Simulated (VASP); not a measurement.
# AlSi2N: single point with PBE

The system is AlSi2N.

```
Al Si N
1.0
     3.49371    0.00000    0.00000
    -1.74686    3.02564    0.00000
     0.00000    0.00000    5.84071
Al Si N
1 2 1
Cartesian
  0.0000 2.0171 5.5539
  1.7469 1.0085 3.2334
  0.0000 2.0171 2.2138
  1.7469 1.0085 5.0608
```

```
Program             : VASP 6.6.1
Task                : single point
Functional          : PBE
Potentials or basis : VASP PAW PBE potentials, release 64 (Al, Si, N)
Cutoff              : 600 eV
k mesh              : 6 × 6 × 4
Occupations         : gaussian, width 0.1 eV
Spin                : no spin polarisation
```

* Pressure: 0.0 GPa
* Largest force: 0.114 eV/Å
* Band gap on the k mesh: zero (bands 8 and 9 overlap by 0.38 eV)

Forces in eV/Å, atoms in the order of the input:
```
Al   0.000  0.000 -0.020
Si   0.000  0.000  0.114
Si   0.000  0.000 -0.089
N    0.000  0.000 -0.006
```

Stress tensor (GPa, compression positive):
```
-0.10  0.00  0.00
 0.00 -0.10  0.00
 0.00  0.00  0.06
```

Levels at points of the mesh, in eV from the Fermi level:
```
           k point  band 6  band 7  band 8  band 9  band 10  band 11
(0.00, 0.00, 0.00)   -2.30   -1.23    0.29    0.29     3.44     3.44
(0.50, 0.00, 0.00)   -5.06   -3.52   -1.55    0.37     1.59     2.97
(0.00, 0.00, 0.50)   -4.24    0.17    0.17    0.83     2.51     3.73
(0.50, 0.00, 0.50)   -4.85   -2.49   -1.84    0.28     1.24     2.21
```

Wall time 48 s on 1 thread of Intel Xeon 8259CL (shared host), peak memory 0.19 GiB.

Caveat: semilocal functionals underestimate gaps, and a narrow one can read as zero.
